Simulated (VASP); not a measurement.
# Lu (Fd-3m) in VASP: single point with LDA

Aim: the single point of Lu with LDA.

Everything below comes from runs of VASP 6.6.1. Logs are shortened: lines on timing, memory, paths and dates and some standing lists are left out, and cuts for length are marked.

**1. The cell of the first run**

It takes space group Fd-3m (No. 227, cubic). Conventional cell: a = 6.945 Å, b = 6.945 Å, c = 6.945 Å, α = 90.00°, β = 90.00°, γ = 90.00°. Within 4.0 Å of Lu (site symmetry -43m) lie 4 Lu at 3.01 Å.

This isn't the form of Lu at room conditions, which is hcp.

**2. Single point, LDA**

Input file INCAR:

```
PREC = Accurate
ENCUT = 600
EDIFF = 1E-6
ISMEAR = -1
SIGMA = 0.13605693000000002
LREAL = False
LASPH = True
NELM = 120
ALGO = Normal
ISIF = 2
LWAVE = False
LCHARG = False
GGA = CA
NBANDS = 32
GGA_COMPAT = False
```

Input file KPOINTS:

```
regular mesh
0
Gamma
  8 8 8
```

Input file POSCAR:

```
Lu
1.0
    0.0000000000      3.4723536258      3.4723536258
    3.4723536258      0.0000000000      3.4723536258
    3.4723536258      3.4723536258      0.0000000000
Lu
2
Direct
    0.0000000000      0.0000000000      0.0000000000
    0.2500000000      0.2500000000      0.2500000000
```

Potentials or basis: VASP PAW PBE potentials, release 64 (Lu).

Launch:

```
$ cat potpaw_PBE.64/Lu/POTCAR > POTCAR
$ mpirun -np 1 vasp_std > vasp.out
```

OUTCAR:

```text
PREC = Accurate
   ENCUT = 600
   EDIFF = 1E-6
   ISMEAR = -1
   LREAL = False
   LASPH = True
   NELM = 120
   ISIF = 2
   GGA = CA

 ion  position               nearest neighbor table
   1  0.000  0.000  0.000-   2 3.01   2 3.01   2 3.01   2 3.01
   2  0.250  0.250  0.250-   1 3.01   1 3.01   1 3.01   1 3.01

  LATTYP: Found a face centered cubic cell.
 ALAT       =     6.9447072516

  Lattice vectors:

 A1 = (   0.0000000000,   3.4723536258,   3.4723536258)
 A2 = (   3.4723536258,   0.0000000000,   3.4723536258)
 A3 = (   3.4723536258,   3.4723536258,   0.0000000000)

Analysis of symmetry for initial positions (statically):
=====================================================================
 Subroutine PRICEL returns:
 Original cell was already a primitive cell.

 Routine SETGRP: Setting up the symmetry group for a
 face centered cubic supercell.

 Subroutine GETGRP returns: Found 48 space group operations
 (whereof 24 operations were pure point group operations)
 out of a pool of 48 trial point group operations.

The static configuration has the point symmetry T_d .
 The point group associated with its full space group is O_h .

Analysis of symmetry for dynamics (positions and initial velocities):
=====================================================================
 Subroutine PRICEL returns:
 Original cell was already a primitive cell.

 Routine SETGRP: Setting up the symmetry group for a
 face centered cubic supercell.

 Subroutine GETGRP returns: Found 48 space group operations
 (whereof 24 operations were pure point group operations)
 out of a pool of 48 trial point group operations.

The dynamic configuration has the point symmetry T_d .
 The point group associated with its full space group is O_h .

 Subroutine INISYM returns: Found 48 space group operations
 (whereof 24 operations are pure point group operations),
 and found     1 'primitive' translations

----------------------------------------------------------------------------------------

                                     Primitive cell

  volume of cell :      83.7340

  direct lattice vectors                    reciprocal lattice vectors
     0.000000000  3.472353626  3.472353626    -0.143994551  0.143994551  0.143994551
     3.472353626  0.000000000  3.472353626     0.143994551 -0.143994551  0.143994551
     3.472353626  3.472353626  0.000000000     0.143994551  0.143994551 -0.143994551

  length of vectors
     4.910649591  4.910649591  4.910649591     0.249405878  0.249405878  0.249405878

  position of ions in fractional coordinates (direct lattice)
     0.000000000  0.000000000  0.000000000
     0.250000000  0.250000000  0.250000000

  ion indices of the primitive-cell ions
   primitive index   ion index
                 1           1
                 2           2

----------------------------------------------------------------------------------------

 KPOINTS: regular mesh

Automatic generation of k-mesh.
 Grid dimensions read from file:
 generate k-points for:    8    8    8

 Generating k-lattice:

  Cartesian coordinates                     Fractional coordinates (reciprocal lattice)
    -0.017999319  0.017999319  0.017999319     0.125000000  0.000000000  0.000000000
     0.017999319 -0.017999319  0.017999319     0.000000000  0.125000000  0.000000000
     0.017999319  0.017999319 -0.017999319     0.000000000  0.000000000  0.125000000

  Length of vectors
     0.031175735  0.031175735  0.031175735

  Shift w.r.t. Gamma in fractional coordinates (k-lattice)
     0.000000000  0.000000000  0.000000000

 Subroutine IBZKPT returns following result:
 ===========================================

 Found     29 irreducible k-points:

 Following reciprocal coordinates:
            Coordinates               Weight
  0.000000  0.000000  0.000000      1.000000
  0.125000  0.000000  0.000000      8.000000
  0.250000  0.000000  0.000000      8.000000
  0.375000  0.000000  0.000000      8.000000
  0.500000  0.000000  0.000000      4.000000
  0.125000  0.125000  0.000000      6.000000
[... 16 lines left out ...]
  0.500000  0.250000  0.125000     48.000000
 -0.375000  0.250000  0.125000     24.000000
 [... further k-points ...]
   k-points           NKPTS =     29   k-points in BZ     NKDIM =     29   number of bands    NBANDS=     32
   number of dos      NEDOS =    301   number of ions     NIONS =      2
   total plane-waves  NPLWV =  64000
   dimension x,y,z NGX =    40 NGY =   40 NGZ =   40
   dimension x,y,z NGXF=    80 NGYF=   80 NGZF=   80
   ions per type =               2
   NGX,Y,Z   is equivalent  to a cutoff of  13.54, 13.54, 13.54 a.u.
   NGXF,Y,Z  is equivalent  to a cutoff of  27.08, 27.08, 27.08 a.u.
 SYSTEM =  unknown system
   PREC   = accura    normal or accurate (medium, high low for compatibility)
   ISTART =      0    job   : 0-new  1-cont  2-samecut
   ICHARG =      2    charge: 1-file 2-atom 10-const
   ISPIN  =      1    spin polarized calculation?
   LNONCOLLINEAR =      F non collinear calculations
   LSORBIT =      F    spin-orbit coupling
   LASPH  =      T    aspherical Exc in radial PAW
   ENCUT  =  600.0 eV  44.10 Ry    6.64 a.u.   9.81  9.81  9.81*2*pi/ulx,y,z
   NELM   =    120;   NELMIN=  2; NELMDL= -5     # of ELM steps
   EDIFF  = 0.1E-05   stopping-criterion for ELM
   LREAL  =      F    real-space projection
   EDIFFG = 0.1E-04   stopping-criterion for IOM
   NSW    =      0    number of steps for IOM
   IBRION =     -1    ionic relax: 0-MD 1-quasi-New 2-CG
   NFREE  =      0    steps in history (QN), initial steepest desc. (CG)
   ISIF   =      2    stress and relaxation
   ISYM   =      2    0-nonsym 1-usesym 2-fastsym
   POTIM  = 0.5000    time-step for ionic-motion
   TEBEG  =    0.0;   TEEND  =   0.0 temperature during run
   PSTRESS=    0.0 pullay stress
   NELECT =      50.0000    total number of electrons
   NUPDOWN=      -1.0000    fix difference up-down
   EMIN   =  10.00;   EMAX   =-10.00  energy-range for DOS
   EFERMI =   0.00;   METHOD = LEGACY
   ISMEAR =    -1;   SIGMA  =   0.14  broadening in eV -4-tet -1-fermi 0-gaus
   EFERMI_NEDOS =   21; number of points for ismear=-14 and -15
   IALGO  =     38    algorithm
   IMIX   =      4    mixing-type and parameters
     AMIX     =   0.40;   BMIX     =  1.00
     AMIX_MAG =   1.60;   BMIX_MAG =  1.00
  volume/ion in A,a.u.               =      41.87       282.53
  Fermi-wavevector in a.u.,A,eV,Ry     =   1.378577  2.605132 25.857509  1.900473
  Thomas-Fermi vector in A             =   2.503625
   LORBIT       =      0    0 simple, 1 ext, 2 COOP (PROOUT), +10 PAW based schemes
   GGA     = CA    functional components
   LHFCALC =     F    Hartree Fock is set to
   AEXX    =    0.0000 exact exchange contribution
   IVDW    =     0    specifies the selected vdW correction
   LEPSILON=     F    determine dielectric tensor
   LRPA    =     F    only Hartree local field effects (RPA)
 non-spin polarized calculation
  energy-cutoff  :      600.00
  volume of cell :       83.73
 maximum number of plane-waves:      2826
   NGX = 19   NGY = 19   NGZ = 19

 number of electron      50.0000010 magnetization

 Free energy of the ion-electron system (eV)
  ---------------------------------------------------
  ext. energy  EPLUGINS =         0.00000000
  ---------------------------------------------------
  free energy    TOTEN  =        -6.25652693 eV

  energy without entropy =       -5.99488637  energy(sigma->0) =       -6.12570665

 E-fermi :   0.1869     XC(G=0):  -9.0768

 val. band max:        0.1865577984   @ k =   0.5000   0.1250   0.0000
 cond. band min:       0.2011386163   @ k =   0.5000   0.2500   0.0000
 fundamental gap:      0.0145808180
 Fermi energy:         0.1869113775

 k-point     1 :       0.0000    0.0000    0.0000
  band No.  band energies     occupation
      1     -56.3932      2.00000
      2     -56.2735      2.00000
      3     -27.4258      2.00000
      4     -27.4258      2.00000
      5     -27.4258      2.00000
      6     -26.9505      2.00000
[... 24 lines left out ...]
     31       2.3699      0.00000
     32       5.9218      0.00000

 k-point     2 :       0.1250    0.0000    0.0000
  band No.  band energies     occupation
      1     -56.3899      2.00000
      2     -56.2769      2.00000
      3     -27.4338      2.00000
      4     -27.4338      2.00000
      5     -27.4242      2.00000
      6     -26.9537      2.00000
[... 24 lines left out ...]
     31       2.3602      0.00000
     32       5.8616      0.00000

 k-point     3 :       0.2500    0.0000    0.0000
  band No.  band energies     occupation
      1     -56.3808      2.00000
      2     -56.2861      2.00000
      3     -27.4522      2.00000
      4     -27.4522      2.00000
      5     -27.4205      2.00000
      6     -26.9611      2.00000
[... 24 lines left out ...]
     31       2.4975      0.00000
     32       5.6392      0.00000

 k-point     4 :       0.3750    0.0000    0.0000
  band No.  band energies     occupation
      1     -56.3694      2.00000
      2     -56.2976      2.00000
      3     -27.4694      2.00000
      4     -27.4694      2.00000
      5     -27.4170      2.00000
      6     -26.9682      2.00000
[... 24 lines left out ...]
     31       2.9521      0.00000
     32       5.1755      0.00000

 k-point     5 :       0.5000    0.0000    0.0000
  band No.  band energies     occupation
      1     -56.3634      2.00000
      2     -56.3036      2.00000
      3     -27.4761      2.00000
      4     -27.4761      2.00000
      5     -27.4157      2.00000
      6     -26.9710      2.00000
[... 584 lines left out ...]
     31       3.1870      0.00000
     32       3.1870      0.00000

 k-point    22 :       0.3750    0.2500    0.1250
  band No.  band energies     occupation
      1     -56.3726      2.00000
      2     -56.2944      2.00000
      3     -27.4928      2.00000
      4     -27.4734      2.00000
      5     -27.3657      2.00000
      6     -27.0182      2.00000
[... 24 lines left out ...]
     31       2.6496      0.00000
     32       4.7071      0.00000

 k-point    23 :       0.5000    0.2500    0.1250
  band No.  band energies     occupation
      1     -56.3612      2.00000
      2     -56.3059      2.00000
      3     -27.5150      2.00000
      4     -27.4885      2.00000
      5     -27.3374      2.00000
      6     -27.0480      2.00000
[... 24 lines left out ...]
     31       3.1477      0.00000
     32       4.1685      0.00000

 k-point    24 :      -0.3750    0.2500    0.1250
  band No.  band energies     occupation
      1     -56.3547      2.00000
      2     -56.3124      2.00000
      3     -27.5227      2.00000
      4     -27.4955      2.00000
      5     -27.3242      2.00000
      6     -27.0617      2.00000
[... 24 lines left out ...]
     31       3.0873      0.00000
     32       4.4578      0.00000

 [... further k-points ...]

------------------------ aborting loop because EDIFF is reached ----------------------------------------

  FORCE on cell =-STRESS in cart. coord.  units (eV):
  Direction    XX          YY          ZZ          XY          YZ          ZX
  --------------------------------------------------------------------------------------
  -------------------------------------------------------------------------------------
  Total       -0.0334045     -0.0334045     -0.0334045      0.0000000      0.0000000     -0.0000000
  in kB       -0.6391655     -0.6391655     -0.6391655      0.0000000      0.0000000     -0.0000000
  external PRESSURE =      -0.6391655 kB  Pullay stress =       0.0000000 kB

 VOLUME and BASIS-vectors are now :
 -----------------------------------------------------------------------------
  energy-cutoff  :      600.00
  volume of cell :       83.73
      direct lattice vectors                 reciprocal lattice vectors
     0.000000000  3.472353626  3.472353626    -0.143994551  0.143994551  0.143994551
     3.472353626  0.000000000  3.472353626     0.143994551 -0.143994551  0.143994551
     3.472353626  3.472353626  0.000000000     0.143994551  0.143994551 -0.143994551

 POSITION                                       TOTAL-FORCE (eV/Angst)
 -----------------------------------------------------------------------------------
      0.00000      0.00000      0.00000         0.000000      0.000000      0.000000
      1.73618      1.73618      1.73618        -0.000000     -0.000000     -0.000000
 -----------------------------------------------------------------------------------
    total drift:                               -0.000000     -0.000000      0.000000

  FREE ENERGIE OF THE ION-ELECTRON SYSTEM (eV)
  ---------------------------------------------------
  free  energy   TOTEN  =        -6.2565269303 eV

  energy  without entropy=       -5.9948863746  energy(sigma->0) =       -6.12570665
```

Wall time 76 s (1 thread of Intel Xeon (Emerald Rapids), shared host); peak memory 0.25 GiB.

What came out:

```
Free energy            : -6.2565 eV
Pressure               : -0.1 GPa
Band gap on the k mesh : zero (bands 25 and 26 overlap by 1.34 eV)
```

Levels at points of the mesh, in eV from the Fermi level:
```tsv
k point	band 23	band 24	band 25	band 26	band 27	band 28
(0.00, 0.00, 0.00)	-4.63	0.27	0.27	0.62	0.62	0.62
(0.50, 0.00, 0.00)	-2.76	-0.77	0.22	0.22	0.36	0.78
(0.50, 0.50, 0.00)	-1.16	-1.16	-0.74	-0.74	0.94	0.94
```

Caveat: the PAW data sets were made with another functional, which shifts forces and pressure a little; spin-orbit coupling is left out, which moves the levels of the heavy elements.
